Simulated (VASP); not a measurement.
# TiCo3 (Pm-3m) in VASP: a series of runs

Runs on TiCo3. Level: PBEsol. Tasks: single point.

All numbers are computed with VASP 6.6.1; they aren't measurements. Logs are shortened: lines on timing, memory, paths and dates and some standing lists are left out, and cuts for length are marked.

## 1. The cell of the first run

The structure is cubic, space group Pm-3m (No. 221). Conventional cell: a = 3.736 Å, b = 3.736 Å, c = 3.736 Å, α = 90.00°, β = 90.00°, γ = 90.00°. Ti (site symmetry m-3m) has 12 Co at 2.64 Å within 3.5 Å. Within 3.5 Å of Co (site symmetry 4/mmm) lie 4 Ti at 2.64 Å and 8 Co at 2.64 Å.

## 2. Single point, PBEsol, collinear spin, ferromagnetic start (13.04 Å³/atom)

The input, INCAR:

```
ALGO = Normal ; EDIFF = 1E-7
ENCUT = 520 ; GGA = PS
ISIF = 2 ; ISMEAR = 0
ISPIN = 2 ; LASPH = T
LCHARG = T ; LELF = T
LMAXMIX = 4 ; LORBIT = 11
LREAL = F ; LVHAR = T
LWAVE = F ; MAGMOM = 0.1 0.22 0.22 0.22
NBANDS = 32 ; NELM = 150
NUPDOWN = 0.76 ; PREC = Accurate
SIGMA = 0.15
```

The input, KPOINTS:

```
k-points
0
Gamma
  12 12 12
```

The input, POSCAR:

```
TiCo3
1.0
    3.7360489029      0.0000000000      0.0000000000
    0.0000000000      3.7360489029      0.0000000000
    0.0000000000      0.0000000000      3.7360489029
Ti Co
1 3
Direct
    0.0000000000      0.0000000000      0.0000000000
    0.0000000000      0.5000000000      0.5000000000
    0.5000000000      0.0000000000      0.5000000000
    0.5000000000      0.5000000000      0.0000000000
```

Potentials or basis: VASP PAW PBE potentials, release 64 (Ti_sv, Co).

Started as:

```
$ cat potpaw_PBE.64/Ti_sv/POTCAR potpaw_PBE.64/Co/POTCAR > POTCAR
$ mpirun -np 1 vasp_std > vasp.out
```

OUTCAR:

```text
EDIFF = 1E-7
   ENCUT = 520
   GGA = PS
   ISIF = 2
   ISMEAR = 0
   ISPIN = 2
   LASPH = T
   LORBIT = 11
   LREAL = F
   NELM = 150
   NUPDOWN = 0.76
   PREC = Accurate

 ion  position               nearest neighbor table
   1  0.000  0.000  0.000-   2 2.64   3 2.64   4 2.64   2 2.64   3 2.64   2 2.64   4 2.64   2 2.64
                             3 2.64   4 2.64   3 2.64   4 2.64
   2  0.000  0.500  0.500-   1 2.64   3 2.64   4 2.64   1 2.64   4 2.64   1 2.64   3 2.64   1 2.64
                             3 2.64   4 2.64   4 2.64   3 2.64
   3  0.500  0.000  0.500-   1 2.64   2 2.64   4 2.64   1 2.64   4 2.64   2 2.64   4 2.64   4 2.64
                             1 2.64   2 2.64   1 2.64   2 2.64
   4  0.500  0.500  0.000-   1 2.64   2 2.64   3 2.64   2 2.64   3 2.64   1 2.64   3 2.64   3 2.64
                             1 2.64   2 2.64   2 2.64   1 2.64

  LATTYP: Found a simple cubic cell.
 ALAT       =     3.7360489029

  Lattice vectors:

 A1 = (   3.7360489029,   0.0000000000,   0.0000000000)
 A2 = (   0.0000000000,   3.7360489029,   0.0000000000)
 A3 = (   0.0000000000,   0.0000000000,   3.7360489029)

Analysis of symmetry for initial positions (statically):
=====================================================================
 Subroutine PRICEL returns:
 Original cell was already a primitive cell.

 Routine SETGRP: Setting up the symmetry group for a
 simple cubic supercell.

 Subroutine GETGRP returns: Found 48 space group operations
 (whereof 48 operations were pure point group operations)
 out of a pool of 48 trial point group operations.

The static configuration has the point symmetry O_h .

Analysis of symmetry for dynamics (positions and initial velocities):
=====================================================================
 Subroutine PRICEL returns:
 Original cell was already a primitive cell.

 Routine SETGRP: Setting up the symmetry group for a
 simple cubic supercell.

 Subroutine GETGRP returns: Found 48 space group operations
 (whereof 48 operations were pure point group operations)
 out of a pool of 48 trial point group operations.

The dynamic configuration has the point symmetry O_h .

Analysis of structural, dynamic, and magnetic symmetry:
=====================================================================
 Subroutine PRICEL returns:
 Original cell was already a primitive cell.

 Routine SETGRP: Setting up the symmetry group for a
 simple cubic supercell.

 Subroutine GETGRP returns: Found 48 space group operations
 (whereof 48 operations were pure point group operations)
 out of a pool of 48 trial point group operations.

The overall configuration has the point symmetry O_h .

 Subroutine INISYM returns: Found 48 space group operations
 (whereof 48 operations are pure point group operations),
 and found     1 'primitive' translations

----------------------------------------------------------------------------------------

                                     Primitive cell

  volume of cell :      52.1480

  direct lattice vectors                    reciprocal lattice vectors
     3.736048903  0.000000000  0.000000000     0.267662449  0.000000000  0.000000000
     0.000000000  3.736048903  0.000000000     0.000000000  0.267662449  0.000000000
     0.000000000  0.000000000  3.736048903     0.000000000  0.000000000  0.267662449

  length of vectors
     3.736048903  3.736048903  3.736048903     0.267662449  0.267662449  0.267662449

  position of ions in fractional coordinates (direct lattice)
     0.000000000  0.000000000  0.000000000
     0.000000000  0.500000000  0.500000000
     0.500000000  0.000000000  0.500000000
     0.500000000  0.500000000  0.000000000

  ion indices of the primitive-cell ions
   primitive index   ion index
                 1           1
                 2           2
                 3           3
                 4           4

----------------------------------------------------------------------------------------

 KPOINTS: k-points

Automatic generation of k-mesh.
 Grid dimensions read from file:
 generate k-points for:   12   12   12

 Generating k-lattice:

  Cartesian coordinates                     Fractional coordinates (reciprocal lattice)
     0.022305204  0.000000000  0.000000000     0.083333333  0.000000000  0.000000000
     0.000000000  0.022305204  0.000000000     0.000000000  0.083333333  0.000000000
     0.000000000  0.000000000  0.022305204     0.000000000  0.000000000  0.083333333

  Length of vectors
     0.022305204  0.022305204  0.022305204

  Shift w.r.t. Gamma in fractional coordinates (k-lattice)
     0.000000000  0.000000000  0.000000000

 Subroutine IBZKPT returns following result:
 ===========================================

 Found     84 irreducible k-points:

 Following reciprocal coordinates:
            Coordinates               Weight
  0.000000  0.000000  0.000000      1.000000
  0.083333  0.000000  0.000000      6.000000
  0.166667  0.000000  0.000000      6.000000
  0.250000  0.000000  0.000000      6.000000
  0.333333  0.000000  0.000000      6.000000
  0.416667  0.000000  0.000000      6.000000
[... 16 lines left out ...]
  0.333333  0.333333  0.000000     12.000000
  0.416667  0.333333  0.000000     24.000000
 [... further k-points ...]
   k-points           NKPTS =     84   k-points in BZ     NKDIM =     84   number of bands    NBANDS=     32
   number of dos      NEDOS =    301   number of ions     NIONS =      4
   total plane-waves  NPLWV =  21952
   dimension x,y,z NGX =    28 NGY =   28 NGZ =   28
   dimension x,y,z NGXF=    56 NGYF=   56 NGZF=   56
   ions per type =               1   3
   NGX,Y,Z   is equivalent  to a cutoff of  12.46, 12.46, 12.46 a.u.
   NGXF,Y,Z  is equivalent  to a cutoff of  24.92, 24.92, 24.92 a.u.
 SYSTEM =  unknown system
   PREC   = accura    normal or accurate (medium, high low for compatibility)
   ISTART =      0    job   : 0-new  1-cont  2-samecut
   ICHARG =      2    charge: 1-file 2-atom 10-const
   ISPIN  =      2    spin polarized calculation?
   LNONCOLLINEAR =      F non collinear calculations
   LSORBIT =      F    spin-orbit coupling
   LASPH  =      T    aspherical Exc in radial PAW
   ENCUT  =  520.0 eV  38.22 Ry    6.18 a.u.   6.95  6.95  6.95*2*pi/ulx,y,z
   NELM   =    150;   NELMIN=  2; NELMDL= -5     # of ELM steps
   EDIFF  = 0.1E-06   stopping-criterion for ELM
   LREAL  =      F    real-space projection
   EDIFFG = 0.1E-05   stopping-criterion for IOM
   NSW    =      0    number of steps for IOM
   IBRION =     -1    ionic relax: 0-MD 1-quasi-New 2-CG
   NFREE  =      0    steps in history (QN), initial steepest desc. (CG)
   ISIF   =      2    stress and relaxation
   ISYM   =      2    0-nonsym 1-usesym 2-fastsym
   POTIM  = 0.5000    time-step for ionic-motion
   TEBEG  =    0.0;   TEEND  =   0.0 temperature during run
   PSTRESS=    0.0 pullay stress
   NELECT =      39.0000    total number of electrons
   NUPDOWN=       0.7600    fix difference up-down
   EMIN   =  10.00;   EMAX   =-10.00  energy-range for DOS
   EFERMI =   0.00;   METHOD = LEGACY
   ISMEAR =     0;   SIGMA  =   0.15  broadening in eV -4-tet -1-fermi 0-gaus
   EFERMI_NEDOS =   21; number of points for ismear=-14 and -15
   IALGO  =     38    algorithm
   IMIX   =      4    mixing-type and parameters
     AMIX     =   0.40;   BMIX     =  1.00
     AMIX_MAG =   1.60;   BMIX_MAG =  1.00
  volume/ion in A,a.u.               =      13.04        87.98
  Fermi-wavevector in a.u.,A,eV,Ry     =   1.485994  2.808122 30.044101  2.208179
  Thomas-Fermi vector in A             =   2.599336
   LORBIT       =     11    0 simple, 1 ext, 2 COOP (PROOUT), +10 PAW based schemes
   GGA     = PS    functional components
   LHFCALC =     F    Hartree Fock is set to
   AEXX    =    0.0000 exact exchange contribution
   IVDW    =     0    specifies the selected vdW correction
   LEPSILON=     F    determine dielectric tensor
   LRPA    =     F    only Hartree local field effects (RPA)
 spin polarized calculation
 Gauss-broadening in eV      SIGMA  =   0.15
  energy-cutoff  :      520.00
  volume of cell :       52.15
 maximum number of plane-waves:      1422
 NGX is ok and might be reduce to    28

 number of electron      38.9999979 magnetization       0.7599997

 Free energy of the ion-electron system (eV)
  ---------------------------------------------------
  ext. energy  EPLUGINS =         0.00000000
  ---------------------------------------------------
  free energy    TOTEN  =       -31.89104481 eV

  energy without entropy =      -31.81357189  energy(sigma->0) =      -31.85230835

 E-fermi :   8.4452     XC(G=0): -12.6965

 val. band max:        8.4450221452   @ k =   0.5000   0.1667   0.0000
 cond. band min:       8.3467967512   @ k =   0.1667   0.1667   0.0000
 fundamental gap:     -0.0982253941
 Fermi energy:         8.3464291113

 spin component 1

 k-point     1 :       0.0000    0.0000    0.0000
  band No.  band energies     occupation
      1     -48.0650      1.00000
      2     -24.3852      1.00000
      3     -24.3852      1.00000
      4     -24.3852      1.00000
      5       1.0158      1.00000
      6       4.7400      1.00000
[... 805 lines left out ...]
     30      18.9716      0.00000
     31      19.4848      0.00000

 [... further k-points ...]

 spin component 2

 k-point     1 :       0.0000    0.0000    0.0000
  band No.  band energies     occupation
      1     -48.2167      1.00000
      2     -24.5387      1.00000
      3     -24.5387      1.00000
      4     -24.5387      1.00000
      5       0.9899      1.00000
      6       4.8834      1.00000
[... 805 lines left out ...]
     30      19.0419      0.00000
     31      19.5025      0.00000

 [... further k-points ...]

 [bands above 31 left out]

------------------------ aborting loop because EDIFF is reached ----------------------------------------

  FORCE on cell =-STRESS in cart. coord.  units (eV):
  Direction    XX          YY          ZZ          XY          YZ          ZX
  --------------------------------------------------------------------------------------
  -------------------------------------------------------------------------------------
  Total       -9.1088881     -9.1088881     -9.1088881      0.0000000      0.0000000     -0.0000000
  in kB     -279.8583638   -279.8583638   -279.8583638      0.0000000      0.0000000     -0.0000000
  external PRESSURE =    -279.8583638 kB  Pullay stress =       0.0000000 kB

 VOLUME and BASIS-vectors are now :
 -----------------------------------------------------------------------------
  energy-cutoff  :      520.00
  volume of cell :       52.15
      direct lattice vectors                 reciprocal lattice vectors
     3.736048903  0.000000000  0.000000000     0.267662449  0.000000000  0.000000000
     0.000000000  3.736048903  0.000000000     0.000000000  0.267662449  0.000000000
     0.000000000  0.000000000  3.736048903     0.000000000  0.000000000  0.267662449

 POSITION                                       TOTAL-FORCE (eV/Angst)
 -----------------------------------------------------------------------------------
      0.00000      0.00000      0.00000         0.000000      0.000000      0.000000
      0.00000      1.86802      1.86802         0.000000      0.000000      0.000000
      1.86802      0.00000      1.86802         0.000000      0.000000      0.000000
      1.86802      1.86802      0.00000         0.000000      0.000000      0.000000
 -----------------------------------------------------------------------------------
    total drift:                                0.000000      0.000000      0.000000

  FREE ENERGIE OF THE ION-ELECTRON SYSTEM (eV)
  ---------------------------------------------------
  free  energy   TOTEN  =       -31.8910448127 eV

  energy  without entropy=      -31.8135718943  energy(sigma->0) =      -31.85230835

 total charge

# of ion       s       p       d       tot
------------------------------------------
    1        2.239   6.151   1.825  10.215
    2        0.458   0.416   7.257   8.132
    3        0.458   0.416   7.257   8.132
    4        0.458   0.416   7.257   8.132
--------------------------------------------------
tot          3.614   7.400  23.595  34.609

 magnetization (x)

# of ion       s       p       d       tot
------------------------------------------
    1       -0.004  -0.010  -0.156  -0.170
    2       -0.002  -0.009   0.343   0.332
    3       -0.002  -0.009   0.343   0.332
    4       -0.002  -0.009   0.343   0.332
--------------------------------------------------
tot         -0.009  -0.038   0.874   0.827
```

It took 2.7 min on 1 thread of AMD EPYC 9R45 (Zen 5), shared host; peak memory 0.29 GiB.

Results:

| Quantity | Value |
| --- | --- |
| Free energy | -31.8910 eV |
| Pressure | -28.0 GPa |
| Net moment | 0.76 μB per cell |
| Site moments | Ti -0.17; Co +0.33 μB |
| Valence electrons inside the program's atomic spheres | Ti 10.21; Co 8.13 |

Caveat: the cell stands under tension; the PAW data sets were made with another functional, which shifts forces and pressure a little; the total moment is fixed, so each spin has its own Fermi level and the state may be an excited one.

## 3. Single point, PBEsol, collinear spin, ferromagnetic start (13.04 Å³/atom)

The input, INCAR:

```
SYSTEM = TiCo3
ALGO = Fast
EDIFF = 1E-7
ENCUT = 520
GGA = PS
ISIF = 2
ISMEAR = 0
ISPIN = 2
LASPH = .True.
LCHARG = .False.
LMAXMIX = 4
LORBIT = 11
LREAL = .False.
LWAVE = .False.
MAGMOM = 0.9 1.98 1.98 1.98
NBANDS = 32
NELM = 150
NUPDOWN = 6.84
PREC = Accurate
SIGMA = 0.15
```

The input, KPOINTS:

```
k-points
0
Gamma
  12 12 12
  0 0 0
```

POSCAR is that of step 2.

Potentials or basis: VASP PAW PBE potentials, release 64 (Ti_sv, Co).

Started as:

```
$ cat potpaw_PBE.64/Ti_sv/POTCAR potpaw_PBE.64/Co/POTCAR > POTCAR
$ mpirun -np 1 vasp_std > vasp.out
```

Run time: 4.4 min. Hardware: 1 thread of AMD EPYC 9R45 (Zen 5), shared host; peak memory 0.29 GiB.

The run converged. Its results:

```
Free energy                                           : -30.0442 eV
Pressure                                              : -8.5 GPa
Net moment                                            : 6.84 μB per cell
Site moments                                          : Ti +0.51; Co +2.02 μB
Valence electrons inside the program's atomic spheres : Ti 10.29; Co 8.08
```

Caveat: the cell stands under tension; the PAW data sets were made with another functional, which shifts forces and pressure a little; the total moment is fixed, so each spin has its own Fermi level and the state may be an excited one.

## 4. Single point, PBEsol (8.23 Å³/atom)

This run uses another cell than the first one, of 8.23 Å³/atom.

The input, INCAR:

```
SYSTEM = TiCo3
ALGO     = Normal         ! electronic algorithm
EDIFF    = 1E-6           ! SCF threshold, eV
ENCUT    = 520            ! plane-wave cutoff, eV
GGA      = PS             ! functional
ISIF     = 2              ! what is computed and relaxed
ISMEAR   = 0              ! smearing method
LASPH    = .TRUE.         ! aspherical terms in the spheres
LCHARG   = .FALSE.        ! write CHGCAR
LREAL    = .FALSE.        ! projectors in reciprocal space
LWAVE    = .FALSE.        ! write WAVECAR
NBANDS   = 28             ! bands
NELM     = 100            ! most SCF steps
PREC     = Accurate       ! precision mode
SIGMA    = 0.15           ! smearing width, eV
```

The input, KPOINTS:

```
k-points
0
G
  12 12 12
  0 0 0
```

The input, POSCAR:

```
TiCo3
1.0
    3.2054594305      0.0000000000      0.0000000000
    0.0000000000      3.2054594305      0.0000000000
    0.0000000000      0.0000000000      3.2054594305
Ti Co
1 3
Direct
    0.0000000000      0.0000000000      0.0000000000
    0.0000000000      0.5000000000      0.5000000000
    0.5000000000      0.0000000000      0.5000000000
    0.5000000000      0.5000000000      0.0000000000
```

Started as:

```
$ cat potpaw_PBE.64/Ti_sv/POTCAR potpaw_PBE.64/Co/POTCAR > POTCAR
$ mpirun -np 1 vasp_std > vasp.out
```

It took 64 s on 1 thread of Intel Xeon Platinum 8259CL at 2.50GHz (Skylake/Cascade Lake), shared host; peak memory 0.18 GiB.

Results (log left out):

| Quantity | Value |
| --- | --- |
| Free energy | -29.4149 eV |
| Pressure | 127.2 GPa |
| Band gap on the k mesh | zero (an odd number of electrons rules out a gap without spin polarisation) |

Levels at points of the mesh, in eV from the Fermi level:
```
           k point  band 17  band 18  band 19  band 20  band 21  band 22  band 23  band 24
(0.00, 0.00, 0.00)     0.74     1.16     1.16     1.16     3.69     3.69     4.74     4.74
(0.50, 0.00, 0.00)    -0.89    -0.89    -0.82     0.17     1.16     1.54     1.54     2.70
(0.50, 0.50, 0.00)    -1.47    -1.28    -1.28    -0.65    -0.56     2.29     2.29     2.94
(0.50, 0.50, 0.50)    -0.32     0.80     0.80     0.80     1.76     1.76     1.76     3.29
```

Caveat: the cell stands under pressure; the PAW data sets were made with another functional, which shifts forces and pressure a little; the run has no spin polarisation.

## 5. Single point, PBEsol (13.72 Å³/atom)

This run uses another cell than the first one, of 13.72 Å³/atom.

The input, INCAR:

```
  PREC = Accurate
  ENCUT = 520
  EDIFF = 1E-6
  ISMEAR = 0
  SIGMA = 0.15
  LREAL = False
  LASPH = True
  NELM = 80
  ALGO = Fast
  ISIF = 2
  LWAVE = False
  LCHARG = True
  GGA = PS
  LELF = True
  LVHAR = True
  NBANDS = 28
```

The input, KPOINTS:

```
regular mesh
0
Gamma
  12 12 12
```

The input, POSCAR:

```
TiCo3
1.0
    3.8004616244      0.0000000000      0.0000000000
    0.0000000000      3.8004616244      0.0000000000
    0.0000000000      0.0000000000      3.8004616244
Ti Co
1 3
Direct
    0.0000000000      0.0000000000      0.0000000000
    0.0000000000      0.5000000000      0.5000000000
    0.5000000000      0.0000000000      0.5000000000
    0.5000000000      0.5000000000      0.0000000000
```

Started as:

```
$ cat potpaw_PBE.64/Ti_sv/POTCAR potpaw_PBE.64/Co/POTCAR > POTCAR
$ mpirun -np 1 vasp_std > vasp.out
```

Run time: 3.4 min. Hardware: 1 thread of Intel Xeon Platinum 8259CL at 2.50GHz (Skylake/Cascade Lake), shared host; peak memory 0.24 GiB.

Results (log left out):

| Quantity | Value |
| --- | --- |
| Free energy | -31.3464 eV |
| Pressure | -32.7 GPa |
| Band gap on the k mesh | zero (an odd number of electrons rules out a gap without spin polarisation) |

Levels at points of the mesh, in eV from the Fermi level:
```tsv
k point	band 16	band 17	band 18	band 19	band 20	band 21	band 22	band 23	band 24	band 25
(0.00, 0.00, 0.00)	-0.05	0.34	0.50	0.50	0.50	2.00	2.00	2.75	2.75	2.75
(0.50, 0.00, 0.00)	-0.54	-0.43	-0.43	-0.37	0.07	0.51	1.00	1.00	1.55	1.98
(0.50, 0.50, 0.00)	-0.90	-0.65	-0.59	-0.59	-0.27	-0.27	1.39	1.39	1.61	1.61
(0.50, 0.50, 0.50)	-0.70	0.23	0.35	0.35	0.35	0.61	0.61	0.61	1.68	1.68
```

Caveat: the cell stands under tension; the PAW data sets were made with another functional, which shifts forces and pressure a little; the run has no spin polarisation. Spin polarisation is off, so any magnetic state and its effect on volume and gap are missing.

## 6. The runs side by side

```tsv
spin	fixed moment (μB)	cell	gap on the mesh (eV)	pressure (GPa)	moment (μB)
collinear, ferromagnetic start	0.76	a = 3.736 Å, 4 atoms	-	-28.0	0.76
collinear, ferromagnetic start	6.84	a = 3.736 Å, 4 atoms	-	-8.5	6.84
off	-	a = 3.205 Å, 4 atoms	none	127.2	-
off	-	a = 3.800 Å, 4 atoms	none	-32.7	-
```

Alike in all rows: task single point; level PBEsol; potentials or basis VASP PAW PBE potentials, release 64 (Ti_sv, Co); k mesh 12 × 12 × 12; cutoff (eV) 520; smearing gaussian 0.15 eV.

Caveats: the PAW data sets were made with another functional, which shifts forces and pressure a little; the cell stands under tension (at least some runs); the total moment is fixed, so each spin has its own Fermi level and the state may be an excited one (at least some runs); the cell stands under pressure (at least some runs).

Total energies depend on the potentials used, so only differences within one code and one set of settings carry meaning.

The gap in the log of VASP goes by the Fermi energy; the results here count the filled bands.